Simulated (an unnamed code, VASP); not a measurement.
# Sb2As3 in VASP and in the unnamed code

```
Sb As
1.0
     3.36635    1.94356    6.12725
    -3.36635    1.94356    6.12725
     0.00000   -3.88712    6.12725
Sb As
4 6
Direct
  0.85218 0.85218 0.85218
  0.64782 0.64782 0.64782
  0.14782 0.14782 0.14782
  0.35218 0.35218 0.35218
  0.05625 0.44375 0.75000
  0.75000 0.05625 0.44375
  0.44375 0.75000 0.05625
  0.94375 0.55625 0.25000
  0.25000 0.94375 0.55625
  0.55625 0.25000 0.94375
```

Alike in both runs: task relaxation of cell and atoms; functional PBE; k mesh 3 × 3 × 3; occupations gaussian, width 0.1 eV; no spin polarisation.

|  | VASP | unnamed code |
| --- | --- | --- |
| version | VASP 6.6.1 | unnamed code |
| potentials or method | VASP PAW PBE potentials, release 64 (Sb, As) | scalar-relativistic, plane waves, PAW |
| plane-wave cutoff (eV) | 600 | 420 |
| valence electrons in the cell | 50 | 150 |

|  | VASP | unnamed code | unnamed code less VASP |
| --- | --- | --- | --- |
| gap on the k mesh at the Fermi level, each at its own relaxed structure (eV) | none | none | - |
| relaxed volume (Å³/atom) | 27.89 | 27.93 | +0.040 |
| relaxed length of the cell vector where the two differ most in proportion (Å) | 7.547 | 7.528 | -0.0187 |

A gap of «none» marks a metal or a gap that the smearing closes. VASP's potentials hold 50 valence electrons a cell and the unnamed code's 150, so a difference there can come from the potentials and not from the codes.

The k mesh is coarse, so the values compare programs but aren't converged. Spin-orbit coupling is off throughout. Noted on VASP's run: the volume moved by over 15 %.

Time and hardware:

|  | VASP | unnamed code |
| --- | --- | --- |
| wall time | not given | 107 s |
| run on | 1 core | 1 thread |
| processor | AMD EPYC 9R45 (Zen 5) | Intel Xeon Platinum 8259CL (Skylake/Cascade Lake) |
| launch command | `mpirun -np 1 vasp_std > vasp.out` | `dft run input.yaml --threads 1 --pin off --max-ram 2560MiB --backend cpu --events-out ev --progress --plain --runs-dir out` |

Each run was timed once on a shared host, so it is rough. The unnamed code's time covers its whole relaxation, of 7 steps. The unnamed code was a development build. These times show the scale of the cost.
